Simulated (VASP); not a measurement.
# FeNi (P4/mmm) in VASP: electric field gradients with PBE

Aim: the electric field gradients of FeNi with PBE.

Everything below comes from runs of VASP 6.6.1. Logs are shortened: lines on timing, memory, paths and dates and some standing lists are left out, and cuts for length are marked.

## 1. The cell of the first run

The structure is tetragonal, space group P4/mmm (No. 123). Conventional cell: a = 2.575 Å, b = 2.575 Å, c = 3.641 Å, α = 90.00°, β = 90.00°, γ = 90.00°. Within 3.4 Å of Fe (site symmetry 4/mmm) lie 8 Ni at 2.57 Å and 4 Fe at 2.57 Å. Ni (site symmetry 4/mmm) has 8 Fe at 2.57 Å and 4 Ni at 2.57 Å within 3.4 Å.

## 2. Electric field gradients, PBE, collinear spin, ferromagnetic start (12.07 Å³/atom)

INCAR

```
  PREC = Accurate
  ENCUT = 520
  EDIFF = 1E-8
  ISMEAR = -1
  SIGMA = 0.05
  LREAL = F
  LASPH = T
  NELM = 150
  ALGO = Fast
  ISIF = 2
  LWAVE = F
  LCHARG = F
  ISPIN = 2
  MAGMOM = 3 1.5
  LORBIT = 11
  LMAXMIX = 4
  GGA = PE
  LEFG = T
  NBANDS = 20
```

KPOINTS

```
Automatic mesh
0
Gamma
  16 16 11
```

POSCAR

```
FeNi
1.0
    2.5745319718      0.0000000000      0.0000000000
    0.0000000000      2.5745319718      0.0000000000
    0.0000000000      0.0000000000      3.6407317501
Fe Ni
1 1
Direct
    0.0000000000      0.0000000000      0.0000000000
    0.5000000000      0.5000000000      0.5000000000
```

Potentials or basis: VASP PAW PBE potentials, release 64 (Fe, Ni).

Started as:

```bash
$ cat potpaw_PBE.64/Fe/POTCAR potpaw_PBE.64/Ni/POTCAR > POTCAR
$ mpirun -np 1 vasp_std > vasp.out
```

OUTCAR:

```text
PREC = Accurate
   ENCUT = 520
   EDIFF = 1E-8
   ISMEAR = -1
   LREAL = F
   LASPH = T
   NELM = 150
   ISIF = 2
   ISPIN = 2
   LORBIT = 11
   GGA = PE

 ion  position               nearest neighbor table
   1  0.000  0.000  0.000-   2 2.57   2 2.57   2 2.57   2 2.57   2 2.57   2 2.57   2 2.57   2 2.57

   2  0.500  0.500  0.500-   1 2.57   1 2.57   1 2.57   1 2.57   1 2.57   1 2.57   1 2.57   1 2.57

  LATTYP: Found a simple tetragonal cell.
 ALAT       =     2.5745319718
 C/A-ratio  =     1.4141334386

  Lattice vectors:

 A1 = (   2.5745319718,   0.0000000000,   0.0000000000)
 A2 = (   0.0000000000,   2.5745319718,   0.0000000000)
 A3 = (   0.0000000000,   0.0000000000,   3.6407317501)

Analysis of symmetry for initial positions (statically):
=====================================================================
 Subroutine PRICEL returns:
 Original cell was already a primitive cell.

 Routine SETGRP: Setting up the symmetry group for a
 simple tetragonal supercell.

 Subroutine GETGRP returns: Found 16 space group operations
 (whereof 16 operations were pure point group operations)
 out of a pool of 16 trial point group operations.

The static configuration has the point symmetry D_4h.

Analysis of symmetry for dynamics (positions and initial velocities):
=====================================================================
 Subroutine PRICEL returns:
 Original cell was already a primitive cell.

 Routine SETGRP: Setting up the symmetry group for a
 simple tetragonal supercell.

 Subroutine GETGRP returns: Found 16 space group operations
 (whereof 16 operations were pure point group operations)
 out of a pool of 16 trial point group operations.

The dynamic configuration has the point symmetry D_4h.

Analysis of structural, dynamic, and magnetic symmetry:
=====================================================================
 Subroutine PRICEL returns:
 Original cell was already a primitive cell.

 Routine SETGRP: Setting up the symmetry group for a
 simple tetragonal supercell.

 Subroutine GETGRP returns: Found 16 space group operations
 (whereof 16 operations were pure point group operations)
[... 157 lines left out ...]

 spin component 1

 k-point     1 :       0.0000    0.0000    0.0000
  band No.  band energies     occupation
      1      -1.6028      1.00000
      2       2.0544      1.00000
      3       2.6704      1.00000
      4       4.3328      1.00000
      5       4.3328      1.00000
      6       4.3765      1.00000
[... 541 lines left out ...]
     19      32.8278      0.00000
     20      33.0397      0.00000

 [... further k-points ...]

 spin component 2

 k-point     1 :       0.0000    0.0000    0.0000
  band No.  band energies     occupation
      1      -1.5329      1.00000
      2       3.2574      1.00000
      3       3.9077      1.00000
      4       5.6177      1.00000
      5       5.6177      1.00000
      6       6.0534      1.00000
[... 541 lines left out ...]
     19      32.8478      0.00000
     20      33.0270      0.00000

 [... further k-points ...]
[... 5 lines left out ...]
  --------------------------------------------------------------------------------------
  -------------------------------------------------------------------------------------
  Total       -1.5597970     -1.5597970     -1.4938503     -0.0000000      0.0000000     -0.0000000
  in kB     -103.5603278   -103.5603278    -99.1818935     -0.0000000      0.0000000     -0.0000000
  external PRESSURE =    -102.1008497 kB  Pullay stress =       0.0000000 kB

 VOLUME and BASIS-vectors are now :
 -----------------------------------------------------------------------------
  energy-cutoff  :      520.00
  volume of cell :       24.13
      direct lattice vectors                 reciprocal lattice vectors
     2.574531972  0.000000000  0.000000000     0.388420113  0.000000000  0.000000000
     0.000000000  2.574531972  0.000000000     0.000000000  0.388420113  0.000000000
     0.000000000  0.000000000  3.640731750     0.000000000  0.000000000  0.274670058

 POSITION                                       TOTAL-FORCE (eV/Angst)
 -----------------------------------------------------------------------------------
      0.00000      0.00000      0.00000         0.000000      0.000000      0.000000
      1.28727      1.28727      1.82037         0.000000      0.000000      0.000000
 -----------------------------------------------------------------------------------
    total drift:                               -0.000000      0.000000      0.000000

  FREE ENERGIE OF THE ION-ELECTRON SYSTEM (eV)
  ---------------------------------------------------
  free  energy   TOTEN  =       -13.7967340607 eV

  energy  without entropy=      -13.7858669326  energy(sigma->0) =      -13.79130050

 Electric field gradients (V/A^2)
---------------------------------------------------------------------
 ion       V_xx      V_yy      V_zz      V_xy      V_xz      V_yz
---------------------------------------------------------------------
   1     -15.415   -15.415    30.829     0.000    -0.000     0.000
   2       3.050     3.050    -6.101    -0.000    -0.000    -0.000
---------------------------------------------------------------------

 Electric field gradients after diagonalization (V/A^2)
 (convention: |V_zz| > |V_xx| > |V_yy|)
----------------------------------------------------------------------
 ion       V_xx      V_yy      V_zz     asymmetry (V_yy - V_xx)/ V_zz
----------------------------------------------------------------------
   1     -15.415   -15.415    30.829       0.000
   2       3.050     3.050    -6.101       0.000
----------------------------------------------------------------------

           NMR quadrupolar parameters

 Cq : quadrupolar parameter    Cq=e*Q*V_zz/h
 eta: asymmetry parameters     (V_yy - V_xx)/ V_zz
 Q  : nuclear electric quadrupole moment in mb (millibarn)
----------------------------------------------------------------------
 ion       Cq(MHz)       eta       Q (mb)
----------------------------------------------------------------------
   1       0.075       0.000       1.000
   2      -0.015       0.000       1.000
----------------------------------------------------------------------

 total charge

# of ion       s       p       d       tot
------------------------------------------
    1        0.448   0.451   6.136   7.035
    2        0.487   0.471   8.289   9.247
--------------------------------------------------
tot          0.934   0.922  14.425  16.281

 magnetization (x)

# of ion       s       p       d       tot
------------------------------------------
    1        0.002  -0.023   2.759   2.738
    2       -0.028  -0.064   0.735   0.642
--------------------------------------------------
tot         -0.027  -0.087   3.494   3.380
```

stdout:

```text
POSCAR found type information on POSCAR FeNi
 POSCAR found :  2 types and       2 ions
 scaLAPACK will be used
 LDA part: xc-table for (Slater+PW92), standard interpolation
 POSCAR, INCAR and KPOINTS ok, starting setup
 FFT: planning ... GRIDC
 FFT: planning ... GRID_SOFT
[... 27 lines left out ...]
WARNING in EDDRMM: call to ZHEGV failed, returncode =   6  3     17
WARNING in EDDRMM: call to ZHEGV failed, returncode =   8  4     18
WARNING in EDDRMM: call to ZHEGV failed, returncode =   8  4     18
WARNING in EDDRMM: call to ZHEGV failed, returncode =   8  4     18
WARNING in EDDRMM: call to ZHEGV failed, returncode =   8  4     18
 num prob  num prob  num prob  num prob  num prob  num prob  num prob  num prob  num prob  num prob WARNING in EDDRMM: call to ZHEGV failed, returncode =   8  4     19
 num prob  num prob  num prob  num prob  num prob RMM:  20    -0.137967340607E+02   -0.44938E-08   -0.25224E-09 15307   0.406E-04
ion   1

ion   2
```

It took 3 min on 1 thread of AMD EPYC 9R45 (Zen 5), shared host; peak memory 0.27 GiB.

What came out:

```
Free energy                                           : -13.7967 eV
Pressure                                              : -10.2 GPa
Net moment                                            : 3.35 μB per cell
Site moments                                          : Fe +2.74; Ni +0.64 μB
Largest electric field gradient by atom               : Fe +30.8; Ni -6.1 V/Å²
Valence electrons inside the program's atomic spheres : Fe 7.04; Ni 9.25
```

Stress tensor (GPa, compression positive):
```
-10.36   0.00   0.00
  0.00 -10.36   0.00
  0.00   0.00  -9.92
```

Electric field gradients, principal values (V/Å²):
```csv
atom,least,middle,greatest (by size)
1 Fe,-15.415,-15.415,30.829
2 Ni,3.050,3.050,-6.101
```

Caveat: the cell stands under tension; without QUAD_EFG the Cq values of the log hold for a quadrupole moment of 1 mb, not for the nuclei.
